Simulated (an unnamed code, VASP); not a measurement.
Be3Te2S: VASP beside the unnamed code

Contents of INCAR:

```
SYSTEM = Be3Te2S
PREC     = Accurate       ! precision mode
ENCUT    = 600            ! plane-wave cutoff, eV
EDIFF    = 1E-7           ! SCF threshold, eV
ISMEAR   = 0              ! smearing method
SIGMA    = 0.1            ! smearing width, eV
LREAL    = .False.        ! projectors in reciprocal space
LASPH    = .True.         ! aspherical terms in the spheres
NELM     = 80             ! most SCF steps
ALGO     = Normal         ! electronic algorithm
ISIF     = 3              ! what is computed and relaxed
LWAVE    = .False.        ! write WAVECAR
LCHARG   = .False.        ! write CHGCAR
GGA      = PE             ! functional
IBRION   = 2              ! ionic algorithm
NSW      = 80             ! ionic steps
EDIFFG   = -0.025         ! ionic threshold
```

File KPOINTS:

```
Automatic mesh
0
Gamma
  2 4 4
  0 0 0
```

File POSCAR:

```
Be3Te2S
1.0
    0.1122360883      0.0094468838     -6.0500382485
   -0.0627723878      6.5969531214     -0.0099155529
    5.7432849869     -3.3530252871     -0.0974132009
Be Te S
6 4 2
Direct
    0.1473793652      0.1319026903     -0.0020905218
    0.6484619997      0.8620209159     -0.0102691578
    0.1329113075      0.5216338403      0.6741780880
    0.6362633135      0.4668142664      0.2722678679
    0.5990232842      0.1692624245      0.7383013564
    0.1350618141      0.8422019054      0.3262734280
    0.4869757876      0.4874213209      0.6694019994
    0.9782494026      0.4914208920      0.3006717781
    0.9928384821      0.1961303801      0.6971124081
    0.5001208788      0.8090720329      0.3109274782
    0.4950249073      0.1880137308      0.0250918520
   -0.0023105423      0.8341056006     -0.0018665766
```

Input for the unnamed code:

```yaml
crystal:
  lattice:
    - [0.1122360883, 0.0094468838, -6.0500382485]
    - [-0.0627723878, 6.5969531214, -0.0099155529]
    - [5.7432849869, -3.3530252871, -0.0974132009]
  atoms:
    - { symbol: Be, position: [0.1473793652, 0.1319026903, -0.0020905218] }
    - { symbol: Be, position: [0.6484619997, 0.8620209159, -0.0102691578] }
    - { symbol: Be, position: [0.1329113075, 0.5216338403, 0.674178088] }
    - { symbol: Be, position: [0.6362633135, 0.4668142664, 0.2722678679] }
    - { symbol: Be, position: [0.5990232842, 0.1692624245, 0.7383013564] }
    - { symbol: Be, position: [0.1350618141, 0.8422019054, 0.326273428] }
    - { symbol: Te, position: [0.4869757876, 0.4874213209, 0.6694019994] }
    - { symbol: Te, position: [0.9782494026, 0.491420892, 0.3006717781] }
    - { symbol: Te, position: [0.9928384821, 0.1961303801, 0.6971124081] }
    - { symbol: Te, position: [0.5001208788, 0.8090720329, 0.3109274782] }
    - { symbol: S, position: [0.4950249073, 0.1880137308, 0.025091852] }
    - { symbol: S, position: [-0.0023105423, 0.8341056006, -0.0018665766] }
basis:
  ecutwfc: 420
kpoints:
  mp_grid: { grid: [2, 4, 4] }
hamiltonian:
  xc: pbe
scf:
  occupations: { method: gaussian, width: 0.1 }
  lower_state_search: "off"
output:
  forces: true
  stress: true
  eigenvalues: true
relax:
  adjacent_minimum: "off"
  f_tol: 0.025
  max_steps: 60
  cell: { stress_tol: 0.25 }
```

Change from the starting cell: cell x1, atoms moved at random (sigma 0.1 Å) and cell strained at random (1.5 %), then relaxed without symmetry.

Alike in both runs: task relaxation of cell and atoms; functional PBE; k mesh 2 × 4 × 4; occupations gaussian, width 0.1 eV; no spin polarisation.

```csv
,VASP,unnamed code
version,VASP 6.6.1,unnamed code
potentials or method,"VASP PAW PBE potentials, release 64 (Be, Te, S)","scalar-relativistic, plane waves, PAW"
plane-wave cutoff (eV),600,420
valence electrons in the cell,48,88
```

|  | VASP | unnamed code | unnamed code less VASP |
| --- | --- | --- | --- |
| gap on the k mesh at the Fermi level, each at its own relaxed structure (eV) | 2.56 | 2.56 | +0.001 |
| relaxed volume (Å³/atom) | 19.68 | 19.65 | -0.022 |
| relaxed length of the cell vector where the two differ most in proportion (Å) | 6.274 | 6.268 | -0.0057 |

VASP's potentials hold 48 valence electrons a cell and the unnamed code's 88, so a difference there can come from the potentials and not from the codes.

The k mesh is coarse, so the values compare programs but aren't converged. Neither program's run includes spin-orbit coupling.

Run times:

|  | VASP | unnamed code |
| --- | --- | --- |
| wall time | not given | 104 s |
| run on | 1 core | 1 thread |
| processor | Intel Xeon Platinum 8259CL (Skylake/Cascade Lake) | AMD EPYC 7R43 (Zen 3) |
| launch command | `mpirun -np 1 vasp_std > vasp.out` | `dft run input.yaml --threads 1 --pin off --max-ram 2560MiB --backend cpu --events-out ev --progress --plain --runs-dir out` |

Each run was timed once on a host shared with other jobs, which can slow it. The unnamed code's time covers its whole relaxation, of 5 steps. The unnamed code was a development build. These times show the scale of the cost.
